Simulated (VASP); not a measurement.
# Cr in VASP: a series of runs

Runs on Cr. Level: PBEsol. Tasks: single point, relaxation of cell and atoms.

All numbers are computed with VASP 6.6.1; they aren't measurements. Logs are shortened: lines on timing, memory, paths and dates and some standing lists are left out, and cuts for length are marked.

### 1 The cell of the first run

It takes space group Fmmm (No. 69, orthorhombic). Conventional cell: a = 2.750 Å, b = 3.936 Å, c = 8.584 Å, α = 90.00°, β = 90.00°, γ = 90.00°. Cr (site symmetry mm2) has 11 Cr at 2.26 to 2.83 Å within 3.0 Å.

### 2 Single point, PBEsol

The input, INCAR:

```
ALGO = Fast
EDIFF = 1E-6
ENCUT = 520
GGA = PS
ISIF = 2
ISMEAR = 0
LASPH = True
LCHARG = False
LREAL = False
LWAVE = False
NBANDS = 19
NELM = 80
PREC = Accurate
SIGMA = 0.1
```

The input, KPOINTS:

```
k-points
0
Gamma
  8 8 8
```

The input, POSCAR:

```
Cr
1.0
    0.0000000000      1.9679603613      4.2919206281
    1.3748338084      0.0000000000      4.2919206281
    1.3748338084      1.9679603613      0.0000000000
Cr
2
Direct
    0.1317571488      0.1317571488      0.8682428512
    0.8682428512      0.8682428512      0.1317571488
```

Potentials or basis: VASP PAW PBE potentials, release 64 (Cr_pv).

The run is started by

```bash
cat potpaw_PBE.64/Cr_pv/POTCAR > POTCAR
mpirun -np 1 vasp_std > vasp.out
```

OUTCAR:

```text
EDIFF = 1E-6
   ENCUT = 520
   GGA = PS
   ISIF = 2
   ISMEAR = 0
   LASPH = True
   LREAL = False
   NELM = 80
   PREC = Accurate

 ion  position               nearest neighbor table
   1  0.132  0.132  0.868-   2 2.26   2 2.45   2 2.45   2 2.83   2 2.83
   2  0.868  0.868  0.132-   1 2.26   1 2.45   1 2.45   1 2.83   1 2.83

  LATTYP: Found a face centered orthorhombic cell.
 ALAT       =     2.7496676168
 B/A-ratio  =     1.4314169096
 C/A-ratio  =     3.1217741387

  Lattice vectors:

 A1 = (   0.0000000000,   1.9679603613,   4.2919206281)
 A2 = (   1.3748338084,   0.0000000000,   4.2919206281)
 A3 = (   1.3748338084,   1.9679603613,   0.0000000000)

Analysis of symmetry for initial positions (statically):
=====================================================================
 Subroutine PRICEL returns:
 Original cell was already a primitive cell.

 Routine SETGRP: Setting up the symmetry group for a
 face centered orthorhombic supercell.

 Subroutine GETGRP returns: Found  8 space group operations
 (whereof  8 operations were pure point group operations)
 out of a pool of  8 trial point group operations.

The static configuration has the point symmetry D_2h.

Analysis of symmetry for dynamics (positions and initial velocities):
=====================================================================
 Subroutine PRICEL returns:
 Original cell was already a primitive cell.

 Routine SETGRP: Setting up the symmetry group for a
 face centered orthorhombic supercell.

 Subroutine GETGRP returns: Found  8 space group operations
 (whereof  8 operations were pure point group operations)
 out of a pool of  8 trial point group operations.

The dynamic configuration has the point symmetry D_2h.

 Subroutine INISYM returns: Found  8 space group operations
 (whereof  8 operations are pure point group operations),
 and found     1 'primitive' translations

----------------------------------------------------------------------------------------

                                     Primitive cell

  volume of cell :      23.2246

  direct lattice vectors                    reciprocal lattice vectors
     0.000000000  1.967960361  4.291920628    -0.363680320  0.254070158  0.116497961
     1.374833808  0.000000000  4.291920628     0.363680320 -0.254070158  0.116497961
     1.374833808  1.967960361  0.000000000     0.363680320  0.254070158 -0.116497961

  length of vectors
     4.721594081  4.506745020  2.400632413     0.458679404  0.458679404  0.458679404

  position of ions in fractional coordinates (direct lattice)
     0.131757149  0.131757149  0.868242851
     0.868242851  0.868242851  0.131757149

  ion indices of the primitive-cell ions
   primitive index   ion index
                 1           1
                 2           2

----------------------------------------------------------------------------------------

 KPOINTS: k-points

Automatic generation of k-mesh.
 Grid dimensions read from file:
 generate k-points for:    8    8    8

 Generating k-lattice:

  Cartesian coordinates                     Fractional coordinates (reciprocal lattice)
    -0.045460040  0.031758770  0.014562245     0.125000000  0.000000000  0.000000000
     0.045460040 -0.031758770  0.014562245     0.000000000  0.125000000  0.000000000
     0.045460040  0.031758770 -0.014562245     0.000000000  0.000000000  0.125000000

  Length of vectors
     0.057334925  0.057334925  0.057334925

  Shift w.r.t. Gamma in fractional coordinates (k-lattice)
     0.000000000  0.000000000  0.000000000

 Subroutine IBZKPT returns following result:
 ===========================================

 Found     95 irreducible k-points:

 Following reciprocal coordinates:
            Coordinates               Weight
  0.000000  0.000000  0.000000      1.000000
  0.125000  0.000000 -0.000000      8.000000
  0.250000  0.000000 -0.000000      8.000000
  0.375000  0.000000 -0.000000      8.000000
  0.500000  0.000000 -0.000000      4.000000
  0.125000  0.125000  0.000000      2.000000
[... 16 lines left out ...]
  0.250000  0.000000  0.125000      8.000000
  0.375000  0.000000  0.125000      8.000000
 [... further k-points ...]
   k-points           NKPTS =     95   k-points in BZ     NKDIM =     95   number of bands    NBANDS=     19
   number of dos      NEDOS =    301   number of ions     NIONS =      2
   total plane-waves  NPLWV =  23328
   dimension x,y,z NGX =    36 NGY =   36 NGZ =   18
   dimension x,y,z NGXF=    72 NGYF=   72 NGZF=   36
   ions per type =               2
   NGX,Y,Z   is equivalent  to a cutoff of  12.68, 13.28, 12.47 a.u.
   NGXF,Y,Z  is equivalent  to a cutoff of  25.35, 26.56, 24.93 a.u.
 SYSTEM =  unknown system
   PREC   = accura    normal or accurate (medium, high low for compatibility)
   ISTART =      0    job   : 0-new  1-cont  2-samecut
   ICHARG =      2    charge: 1-file 2-atom 10-const
   ISPIN  =      1    spin polarized calculation?
   LNONCOLLINEAR =      F non collinear calculations
   LSORBIT =      F    spin-orbit coupling
   LASPH  =      T    aspherical Exc in radial PAW
   ENCUT  =  520.0 eV  38.22 Ry    6.18 a.u.   8.78  8.38  4.46*2*pi/ulx,y,z
   NELM   =     80;   NELMIN=  2; NELMDL= -5     # of ELM steps
   EDIFF  = 0.1E-05   stopping-criterion for ELM
   LREAL  =      F    real-space projection
   EDIFFG = 0.1E-04   stopping-criterion for IOM
   NSW    =      0    number of steps for IOM
   IBRION =     -1    ionic relax: 0-MD 1-quasi-New 2-CG
   NFREE  =      0    steps in history (QN), initial steepest desc. (CG)
   ISIF   =      2    stress and relaxation
   ISYM   =      2    0-nonsym 1-usesym 2-fastsym
   POTIM  = 0.5000    time-step for ionic-motion
   TEBEG  =    0.0;   TEEND  =   0.0 temperature during run
   PSTRESS=    0.0 pullay stress
   NELECT =      24.0000    total number of electrons
   NUPDOWN=      -1.0000    fix difference up-down
   EMIN   =  10.00;   EMAX   =-10.00  energy-range for DOS
   EFERMI =   0.00;   METHOD = LEGACY
   ISMEAR =     0;   SIGMA  =   0.10  broadening in eV -4-tet -1-fermi 0-gaus
   EFERMI_NEDOS =   21; number of points for ismear=-14 and -15
   IALGO  =     68    algorithm
   IMIX   =      4    mixing-type and parameters
     AMIX     =   0.40;   BMIX     =  1.00
     AMIX_MAG =   1.60;   BMIX_MAG =  1.00
  volume/ion in A,a.u.               =      11.61        78.36
  Fermi-wavevector in a.u.,A,eV,Ry     =   1.655119  3.127721 37.272047  2.739418
  Thomas-Fermi vector in A             =   2.743270
   LORBIT       =      0    0 simple, 1 ext, 2 COOP (PROOUT), +10 PAW based schemes
   GGA     = PS    functional components
   LHFCALC =     F    Hartree Fock is set to
   AEXX    =    0.0000 exact exchange contribution
   IVDW    =     0    specifies the selected vdW correction
   LEPSILON=     F    determine dielectric tensor
   LRPA    =     F    only Hartree local field effects (RPA)
 non-spin polarized calculation
 RMM-DIIS sequential band-by-band and
 Gauss-broadening in eV      SIGMA  =   0.10
  energy-cutoff  :      520.00
  volume of cell :       23.22
 maximum number of plane-waves:       637
   NGX = 17   NGY = 17   NGZ =  9

 number of electron      23.9999993 magnetization

 Free energy of the ion-electron system (eV)
  ---------------------------------------------------
  ext. energy  EPLUGINS =         0.00000000
  ---------------------------------------------------
  free energy    TOTEN  =       -19.47707786 eV

  energy without entropy =      -19.46681812  energy(sigma->0) =      -19.47194799

 E-fermi :  10.8125     XC(G=0): -13.7384

 val. band max:       10.8074155065   @ k =   0.3750   0.0000   0.2500
 cond. band min:      10.8137315966   @ k =   0.5000   0.1250   0.2500
 fundamental gap:      0.0063160901
 Fermi energy:        10.8124733999

 k-point     1 :       0.0000    0.0000    0.0000
  band No.  band energies     occupation
      1     -32.6893      2.00000
      2     -31.7428      2.00000
      3     -31.6676      2.00000
      4     -31.5646      2.00000
      5     -31.5041      2.00000
      6     -31.4912      2.00000
[... 11 lines left out ...]
     18      12.8434      0.00000
     19      19.6162      0.00000

 k-point     2 :       0.1250    0.0000   -0.0000
  band No.  band energies     occupation
      1     -32.6448      2.00000
      2     -31.8345      2.00000
      3     -31.7620      2.00000
      4     -31.6081      2.00000
      5     -31.5592      2.00000
      6     -31.4954      2.00000
[... 11 lines left out ...]
     18      13.8309      0.00000
     19      19.7997      0.00000

 k-point     3 :       0.2500    0.0000   -0.0000
  band No.  band energies     occupation
      1     -32.5418      2.00000
      2     -32.1265      2.00000
      3     -32.0296      2.00000
      4     -31.6581      2.00000
      5     -31.6062      2.00000
      6     -31.5185      2.00000
[... 11 lines left out ...]
     18      15.6084      0.00000
     19      20.4818      0.00000

 k-point     4 :       0.3750    0.0000   -0.0000
  band No.  band energies     occupation
      1     -32.5090      2.00000
      2     -32.4371      2.00000
      3     -32.2109      2.00000
      4     -31.7125      2.00000
      5     -31.6157      2.00000
      6     -31.5537      2.00000
[... 11 lines left out ...]
     18      16.3109      0.00000
     19      19.9812      0.00000

 k-point     5 :       0.5000    0.0000   -0.0000
  band No.  band energies     occupation
      1     -32.5784      2.00000
      2     -32.5515      2.00000
      3     -32.2069      2.00000
      4     -31.7395      2.00000
      5     -31.6137      2.00000
      6     -31.5752      2.00000
[... 11 lines left out ...]
     18      15.4762      0.00000
     19      18.3646      0.00000
[... 334 lines left out ...]
      2     -32.0193      2.00000
      3     -31.8087      2.00000
      4     -31.6004      2.00000
      5     -31.5668      2.00000
      6     -31.5020      2.00000
[... 11 lines left out ...]
     18      13.5851      0.00000
     19      18.1957      0.00000

 k-point    22 :       0.1250    0.0000    0.1250
  band No.  band energies     occupation
      1     -32.6468      2.00000
      2     -31.8031      2.00000
      3     -31.7332      2.00000
      4     -31.7257      2.00000
      5     -31.6464      2.00000
      6     -31.4762      2.00000
[... 11 lines left out ...]
     18      14.1242      0.00000
     19      19.6724      0.00000

 k-point    23 :       0.2500    0.0000    0.1250
  band No.  band energies     occupation
      1     -32.5742      2.00000
      2     -32.0444      2.00000
      3     -32.0076      2.00000
      4     -31.7246      2.00000
      5     -31.6962      2.00000
      6     -31.4799      2.00000
[... 11 lines left out ...]
     18      15.8167      0.00000
     19      19.9962      0.00000

 k-point    24 :       0.3750    0.0000    0.1250
  band No.  band energies     occupation
      1     -32.5083      2.00000
      2     -32.3566      2.00000
      3     -32.2475      2.00000
      4     -31.7584      2.00000
      5     -31.7042      2.00000
      6     -31.5124      2.00000
[... 11 lines left out ...]
     18      17.1007      0.00000
     19      20.7828      0.00000

 [... further k-points ...]
[... 5 lines left out ...]
  --------------------------------------------------------------------------------------
  -------------------------------------------------------------------------------------
  Total       -0.0658242     -0.0581362     -0.0572163      0.0000000      0.0000000      0.0000000
  in kB       -4.5409597     -4.0105978     -3.9471397      0.0000000      0.0000000      0.0000000
  external PRESSURE =      -4.1662324 kB  Pullay stress =       0.0000000 kB

 VOLUME and BASIS-vectors are now :
 -----------------------------------------------------------------------------
  energy-cutoff  :      520.00
  volume of cell :       23.22
      direct lattice vectors                 reciprocal lattice vectors
     0.000000000  1.967960361  4.291920628    -0.363680320  0.254070158  0.116497961
     1.374833808  0.000000000  4.291920628     0.363680320 -0.254070158  0.116497961
     1.374833808  1.967960361  0.000000000     0.363680320  0.254070158 -0.116497961

 POSITION                                       TOTAL-FORCE (eV/Angst)
 -----------------------------------------------------------------------------------
      1.37483      1.96796      1.13098         0.000000     -0.000000      0.000799
      1.37483      1.96796      7.45286         0.000000      0.000000     -0.000799
 -----------------------------------------------------------------------------------
    total drift:                                0.000000      0.000000      0.000000

  FREE ENERGIE OF THE ION-ELECTRON SYSTEM (eV)
  ---------------------------------------------------
  free  energy   TOTEN  =       -19.4770778567 eV

  energy  without entropy=      -19.4668181201  energy(sigma->0) =      -19.47194799
```

Wall time 27 s (1 thread of Intel Xeon 6975P-C (Granite Rapids), shared host); peak memory 0.17 GiB.

What came out:

```yaml
Free_energy: -19.4771 eV
Pressure: -0.4 GPa
Band_gap_on_the_k_mesh: zero (band 12 reaches 11.48 eV, above the bottom of band 13 at 10.41 eV)
```

Caveat: the k points lie up to 0.36 Å⁻¹ apart; the PAW data sets were made with another functional, which shifts forces and pressure a little; the run has no spin polarisation. Spin polarisation is off, so any magnetic state and its effect on volume and gap are missing.

[end of part 1 of 2]
